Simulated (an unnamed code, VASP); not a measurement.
**One calculation of BO, two programs**

```
B O
1.0
     0.00000    3.18158    2.21178
     1.26044    0.00000    2.21178
     1.26044    3.18158    0.00000
B O
1 1
Cartesian
  1.2604 3.1816 -0.0013
  1.2604 3.1816 2.9505
```

Change from the starting cell: species swapped into the BN type (Fmm2, No. 42).

Alike in both runs: functional PBE; k mesh 26 × 26 × 26; occupations gaussian, width 0.1 eV; no spin polarisation.

The unnamed code relaxed the structure, and its values are those at the end. VASP's run is a single point on that final structure, the one shown.

```csv
,VASP,unnamed code
version,VASP 6.6.1,unnamed code
potentials or method,"VASP PAW PBE potentials, release 64 (B, O)","scalar-relativistic, plane waves, PAW"
plane-wave cutoff (eV),520,420
valence electrons in the cell,9,9
```

|  | VASP | unnamed code | unnamed code less VASP |
| --- | --- | --- | --- |
| gap on the k mesh at the Fermi level (eV) | none | none | - |
| pressure (GPa) | 0.1 | 0.0 | -0.13 |

A gap of «none» marks a metal or a gap that the smearing closes.

Time and hardware:

|  | unnamed code | VASP |
| --- | --- | --- |
| wall time | 6.1 min | not given |
| run on | 1 thread | 1 core |
| processor | Arm Neoverse V2 | Intel Xeon Platinum 8559C (Emerald Rapids) |
| launch command | `dft run input.yaml --threads 1 --pin off --max-ram 2048MiB --backend cpu --events-out ev --progress --plain --runs-dir out` | `mpirun -np 1 vasp_std > vasp.out` |

Each run was timed once on a shared host, so it is rough. The unnamed code's time covers its whole relaxation, of 8 steps. The unnamed code was a development build.
